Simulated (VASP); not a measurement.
The system is SnSO, a slab with vacuum.

```
CELL_PARAMETERS angstrom
3.34159 0.00000 0.00000
-1.67079 2.89390 0.00000
0.00000 0.00000 29.11079
ATOMIC_POSITIONS crystal
Sn 0.00000 0.00000 0.31597
O 0.33333 0.66667 0.34891
S 0.66667 0.33333 0.26261
```

This cell differs from its parent crystal: strain -2.5%.

Base run:

* Program: VASP 6.6.1
* Functional: PBE
* Potentials or basis: VASP PAW PBE potentials, release 64 (Sn_d, O, S)
* Cutoff: 520 eV
* k mesh: 12 × 12 × 1
* Occupations: fermi-dirac, width 0.02 eV
* Spin: no spin polarisation

Its results: band gap on the k mesh 0.68 eV; largest force 0.492 eV/Å.

Q: The run is repeated on the same cell with these changes: functional from PBE to r2SCAN; occupations from fermi-dirac, width 0.02 eV to gaussian, width 0.01 eV. What comes out?

A: Band gap on the k mesh 1.07 eV; largest force 0.101 eV/Å.

Caveats: spin-orbit coupling is left out, which moves the levels of the heavy elements; semilocal functionals underestimate gaps, and a narrow one can read as zero (at least some runs); the PAW data sets were made with another functional, which shifts forces and pressure a little (at least some runs).

A k mesh can miss the band edges.

Wall-clock times with 3 atoms in the input: PBE single point, 2.1 min; r2SCAN single point, 8.6 min. They ran on one MPI rank of Intel Xeon 6975P-C (Granite Rapids). Launch command: `mpirun -np 1 vasp_std > vasp.out`. Each time covers all that its run computed. The hosts were shared with other jobs.
